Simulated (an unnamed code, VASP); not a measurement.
# YbN in VASP and in the unnamed code

File INCAR:

```
SYSTEM = YbN
  PREC = Accurate
  ENCUT = 520
  EDIFF = 1E-8
  ISMEAR = -1
  SIGMA = 0.08
  LREAL = .FALSE.
  LASPH = .TRUE.
  NELM = 100
  ALGO = Normal
  ISIF = 2
  LWAVE = .FALSE.
  LCHARG = .FALSE.
  GGA = PE
  LEFG = .TRUE.
  NBANDS = 22
```

Contents of KPOINTS:

```
Automatic mesh
0
G
  11 11 11
  0 0 0
```

The input POSCAR:

```
YbN
1.0
    0.0000000000      2.6406531849      2.6406531849
    2.6406531849      0.0000000000      2.6406531849
    2.6406531849      2.6406531849      0.0000000000
Yb N
1 1
Direct
    0.0000000000      0.0000000000      0.0000000000
    0.2500000000      0.2500000000      0.2500000000
```

Input for the unnamed code:

```yaml
crystal:
  lattice:
    - [0.0, 2.6406531849, 2.6406531849]
    - [2.6406531849, 0.0, 2.6406531849]
    - [2.6406531849, 2.6406531849, 0.0]
  atoms:
    - { symbol: Yb, position: [0.0, 0.0, 0.0] }
    - { symbol: "N", position: [0.25, 0.25, 0.25] }
kpoints:
  mp_grid: { grid: [11, 11, 11] }
scf:
  occupations: { method: fermi_dirac, width: 0.08 }
hamiltonian:
  xc: pbe
  pseudopotentials: { kind: paw }
output:
  forces: true
  stress: true
  eigenvalues: true
  efg: { contact_densities: true }
```

Change from the starting cell: volume scaled by 1.06, PAW files.

Alike in both runs: task electric field gradients; functional PBE; k mesh 11 × 11 × 11; occupations fermi-dirac, width 0.08 eV; no spin polarisation.

|  | VASP | unnamed code |
| --- | --- | --- |
| version | VASP 6.6.1 | unnamed code |
| potentials or method | VASP PAW PBE potentials, release 64 (Yb, N) | PAW with the unnamed code's default frozen-core files, scalar-relativistic |
| plane-wave cutoff (eV) | 520 | 420 |
| valence electrons in the cell | 29 | 29 |

```csv
,VASP,unnamed code,unnamed code less VASP
pressure (GPa),-4.7,-5.1,-0.46
```

With one functional, cell and mesh, what is left measures potentials, basis and numerics.

Neither program's run includes spin-orbit coupling.
